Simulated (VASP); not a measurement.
# Re in VASP: single point with PBE

Aim: the single point of Re with PBE.

Everything below comes from runs of VASP 6.6.1. Logs are shortened: lines on timing, memory, paths and dates and some standing lists are left out, and cuts for length are marked.

## Step 1: The cell of the first run

The cell holds a sheet with vacuum, 1 atom: a = 2.456 Å, b = 2.410 Å, c = 23.800 Å, α = 90.00°, β = 90.00°, γ = 90.00°.

The cell was generated, and may not be a known phase.

## Step 2: Single point, PBE

The input, INCAR:

```
SYSTEM = Re
  ALGO = Normal
  DIPOL = 0.5 0.5 0.294
  EDIFF = 1E-6
  ENCUT = 520
  GGA = PE
  GGA_COMPAT = .FALSE.
  IDIPOL = 3
  ISIF = 2
  ISMEAR = 0
  LASPH = .TRUE.
  LCHARG = .FALSE.
  LDIPOL = .TRUE.
  LREAL = .FALSE.
  LWAVE = .FALSE.
  NBANDS = 10
  NELM = 120
  NELMDL = -8
  PREC = Accurate
  SIGMA = 0.1
```

The input, KPOINTS:

```
k-points
0
G
  8 6 1
  0 0 0
```

The input, POSCAR:

```
Re
1.0
    2.4555496962      0.0000000000      0.0000000000
    0.0000000000      2.4102976843      0.0000000000
    0.0000000000      0.0000000000     23.8000000000
Re
1
Direct
    0.5000000000      0.5000000000      0.2941176471
```

Potentials or basis: VASP PAW PBE potentials, release 64 (Re).

Launch:

```
$ cat potpaw_PBE.64/Re/POTCAR > POTCAR
$ mpirun -np 1 vasp_std > vasp.out
```

OUTCAR:

```text
SYSTEM = Re
   EDIFF = 1E-6
   ENCUT = 520
   GGA = PE
   ISIF = 2
   ISMEAR = 0
   LASPH = .TRUE.
   LREAL = .FALSE.
   NELM = 120
   NELMDL = -8
   PREC = Accurate

 ion  position               nearest neighbor table
   1  0.500  0.500  0.294-

  LATTYP: Found a simple orthorhombic cell.
 ALAT       =     2.4102976843
 B/A-ratio  =     1.0187744494
 C/A-ratio  =     9.8742989943

  Lattice vectors:

 A1 = (   0.0000000000,  -2.4102976843,   0.0000000000)
 A2 = (   2.4555496962,   0.0000000000,   0.0000000000)
 A3 = (   0.0000000000,   0.0000000000,  23.8000000000)

Analysis of symmetry for initial positions (statically):
=====================================================================
 Subroutine PRICEL returns:
 Original cell was already a primitive cell.

 Routine SETGRP: Setting up the symmetry group for a
 simple orthorhombic supercell.

 Subroutine GETGRP returns: Found  8 space group operations
 (whereof  4 operations were pure point group operations)
 out of a pool of  8 trial point group operations.

The static configuration has the point symmetry C_2v.
 The point group associated with its full space group is D_2h.

Analysis of symmetry for dynamics (positions and initial velocities):
=====================================================================
 Subroutine PRICEL returns:
 Original cell was already a primitive cell.

 Routine SETGRP: Setting up the symmetry group for a
 simple orthorhombic supercell.

 Subroutine GETGRP returns: Found  8 space group operations
 (whereof  4 operations were pure point group operations)
 out of a pool of  8 trial point group operations.

The dynamic configuration has the point symmetry C_2v.
 The point group associated with its full space group is D_2h.

 Subroutine INISYM returns: Found  8 space group operations
 (whereof  4 operations are pure point group operations),
 and found     1 'primitive' translations

----------------------------------------------------------------------------------------

                                     Primitive cell

  volume of cell :     140.8628

  direct lattice vectors                    reciprocal lattice vectors
     2.455549696  0.000000000  0.000000000     0.407240791  0.000000000  0.000000000
     0.000000000  2.410297684  0.000000000     0.000000000  0.414886512  0.000000000
     0.000000000  0.000000000 23.800000000     0.000000000  0.000000000  0.042016807

[... 86 lines left out ...]
   PSTRESS=    0.0 pullay stress
   NELECT =       7.0000    total number of electrons
   NUPDOWN=      -1.0000    fix difference up-down
   EMIN   =  10.00;   EMAX   =-10.00  energy-range for DOS
   EFERMI =   0.00;   METHOD = LEGACY
   ISMEAR =     0;   SIGMA  =   0.10  broadening in eV -4-tet -1-fermi 0-gaus
   EFERMI_NEDOS =   21; number of points for ismear=-14 and -15
   IALGO  =     38    algorithm
   IMIX   =      4    mixing-type and parameters
     AMIX     =   0.40;   BMIX     =  1.00
     AMIX_MAG =   1.60;   BMIX_MAG =  1.00
  volume/ion in A,a.u.               =     140.86       950.59
  Fermi-wavevector in a.u.,A,eV,Ry     =   0.601878  1.137385  4.928813  0.362258
  Thomas-Fermi vector in A             =   1.654277
   LORBIT       =      0    0 simple, 1 ext, 2 COOP (PROOUT), +10 PAW based schemes
   GGA     = PE    functional components
   LHFCALC =     F    Hartree Fock is set to
   AEXX    =    0.0000 exact exchange contribution
   IVDW    =     0    specifies the selected vdW correction
   LEPSILON=     F    determine dielectric tensor
   LRPA    =     F    only Hartree local field effects (RPA)
 non-spin polarized calculation
 Gauss-broadening in eV      SIGMA  =   0.10
  energy-cutoff  :      520.00
  volume of cell :      140.86
 maximum number of plane-waves:      3857
   NGX =  9   NGY =  9   NGZ = 89

 dipolmoment           0.000000      0.000000     -0.000015 electrons x Angstroem

 number of electron       7.0000000 magnetization

 dipolmoment           0.000000      0.000000      0.000001 electrons x Angstroem

 Free energy of the ion-electron system (eV)
  ---------------------------------------------------
  ext. energy  EPLUGINS =         0.00000000
  ---------------------------------------------------
  free energy    TOTEN  =        -9.70275160 eV

  energy without entropy =       -9.69328530  energy(sigma->0) =       -9.69801845

 E-fermi :  -4.1238     XC(G=0):  -2.2584

 val. band max:       -4.1611264279   @ k =   0.5000   0.0000   0.0000
 cond. band min:      -4.0973888123   @ k =   0.2500   0.5000   0.0000
 fundamental gap:      0.0637376157
 Fermi energy:        -4.1237558844

 k-point     1 :       0.0000    0.0000    0.0000
  band No.  band energies     occupation
      1     -11.6591      2.00000
      2      -9.6966      2.00000
      3      -6.4976      2.00000
      4      -3.5530      0.00000
      5      -1.4676      0.00000
      6      -1.2876      0.00000
      7       0.9866      0.00000
      8       1.0953      0.00000
      9       1.4581      0.00000
     10       1.6687      0.00000
[... 235 lines left out ...]
 k-point    20 :       0.5000    0.5000    0.0000
  band No.  band energies     occupation
      1     -10.6698      2.00000
      2      -6.6391      2.00000
      3      -6.1290      2.00000
      4      -2.4068      0.00000
      5       4.2485      0.00000
      6       5.0637      0.00000
      7       5.1725      0.00000
      8       7.1971      0.00000
      9       9.4735      0.00000
     10      11.1002      0.00000

------------------------ aborting loop because EDIFF is reached ----------------------------------------

 vacuum level on the upper side and lower side of the slab       (xc-potential included)        -0.009        -0.009

  FORCE on cell =-STRESS in cart. coord.  units (eV):
  Direction    XX          YY          ZZ          XY          YZ          ZX
  --------------------------------------------------------------------------------------
  -------------------------------------------------------------------------------------
  Total       -0.2595790     -0.2418644     -0.0101781      0.0000000      0.0000000      0.0000000
  in kB       -2.9524581     -2.7509721     -0.1157658      0.0000000      0.0000000      0.0000000
  external PRESSURE =      -1.9397320 kB  Pullay stress =       0.0000000 kB

 VOLUME and BASIS-vectors are now :
 -----------------------------------------------------------------------------
  energy-cutoff  :      520.00
  volume of cell :      140.86
      direct lattice vectors                 reciprocal lattice vectors
     2.455549696  0.000000000  0.000000000     0.407240791  0.000000000  0.000000000
     0.000000000  2.410297684  0.000000000     0.000000000  0.414886512  0.000000000
     0.000000000  0.000000000 23.800000000     0.000000000  0.000000000  0.042016807

 POSITION                                       TOTAL-FORCE (eV/Angst)
 -----------------------------------------------------------------------------------
      1.22777      1.20515      7.00000         0.000000      0.000000      0.000000
 -----------------------------------------------------------------------------------
    total drift:                                0.000000      0.000000      0.000006

  FREE ENERGIE OF THE ION-ELECTRON SYSTEM (eV)
  ---------------------------------------------------
  free  energy   TOTEN  =        -9.7027516044 eV

  energy  without entropy=       -9.6932852995  energy(sigma->0) =       -9.69801845

 vacuum level on the upper side and lower side of the slab         1.491         1.491
```

OSZICAR:

```text
N       E                     dE             d eps       ncg     rms          rms(c)
DAV:   1     0.203523515801E+02    0.20352E+02   -0.22270E+03   584   0.451E+02
DAV:   2    -0.878594352747E+01   -0.29138E+02   -0.27571E+02   632   0.135E+02
DAV:   3    -0.101071380973E+02   -0.13212E+01   -0.13096E+01   742   0.337E+01
[... 14 lines left out ...]
DAV:  18    -0.970272837222E+01   -0.92829E-05   -0.24497E-07   564   0.368E-03    0.717E-04
DAV:  19    -0.970274383676E+01   -0.15465E-04   -0.99257E-07   458   0.350E-03    0.267E-04
DAV:  20    -0.970274776458E+01   -0.39278E-05   -0.93176E-08   526   0.114E-03    0.201E-04
DAV:  21    -0.970275092298E+01   -0.31584E-05   -0.14139E-07   500   0.955E-04    0.743E-05
DAV:  22    -0.970275160441E+01   -0.68144E-06   -0.21824E-08   500   0.612E-04
   1 F= -.97027516E+01 E0= -.96980185E+01  d E =-.946630E-02
```

stdout:

```text
POSCAR found type information on POSCAR Re
 POSCAR found :  1 types and       1 ions
 scaLAPACK will be used
 LDA part: xc-table for (Slater+PW92), standard interpolation
 POSCAR, INCAR and KPOINTS ok, starting setup
 FFT: planning ... GRIDC
 FFT: planning ... GRID_SOFT
 FFT: planning ... GRID
 WAVECAR not read
 entering main loop
```

It took 64 s on 1 thread of Intel Xeon (Emerald Rapids), shared host; peak memory 0.23 GiB.

What came out:

- Free energy: -9.7028 eV
- Band gap on the k mesh: zero (an odd number of electrons rules out a gap without spin polarisation)

Caveat: the k points lie up to 0.43 Å⁻¹ apart, too coarse for converged energies and pressures of a metal; spin-orbit coupling is left out, which moves the levels of the heavy elements.

The gap in the log of VASP goes by the Fermi energy; the results here count the filled bands.